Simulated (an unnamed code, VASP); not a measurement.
Al2O3 in VASP and in the unnamed code

```xyz
10
Lattice="2.4260 1.4007 4.4165 -2.4260 1.4007 4.4165 0.0000 -2.8013 4.4165" Properties=species:S:1:pos:R:3 pbc="T T T"
Al    0.0000    0.0000   11.2875
Al    0.0000    0.0000    4.6627
Al    0.0000    0.0000    1.9621
Al    0.0000    0.0000    8.5869
O     0.9395   -1.4007    5.5207
O    -1.6828   -0.1133    5.5207
O    -0.9395    1.4007    7.7290
O    -0.7433   -1.5140    7.7290
O     1.6828    0.1133    7.7290
O     0.7433    1.5140    5.5207
```

Alike in both runs: task single point; functional r2SCAN; k mesh 6 × 6 × 6; no spin polarisation.

```csv
,VASP,unnamed code
version,VASP 6.6.1,unnamed code
potentials or method,"VASP PAW PBE potentials, release 64 (Al, O)","plane waves, PAW"
plane-wave cutoff (eV),520,500
occupations,"gaussian, width 0.01 eV",fixed
valence electrons in the cell,48,48
```

|  | VASP | unnamed code | unnamed code less VASP |
| --- | --- | --- | --- |
| gap on the k mesh at the Fermi level (eV) | 6.41 | 6.40 | -0.015 |
| pressure (GPa) | -13.9 | -13.3 | +0.54 |
| traceless stress, the component that is largest in VASP (GPa) | 0.59 | 0.63 | +0.041 |
| rms of the force components (eV/Å) | 0.034 | 0.031 | -0.0034 |

VASP's potentials were made for PBE, not for r2SCAN. Atom by atom the forces differ by 0.008 eV/Å (rms over components).

Cost of the runs:

- unnamed code: 13 s of wall time on 2 threads of an Arm Neoverse N1, started by `dft run input.yaml --threads 2 --pin off --max-ram 3686MiB --backend cpu --events-out ev --progress --plain --runs-dir out`.

Each time is that of a single run on a host shared with other jobs, which can slow it. A run may also have computed things that aren't shown. The unnamed code was a development build.
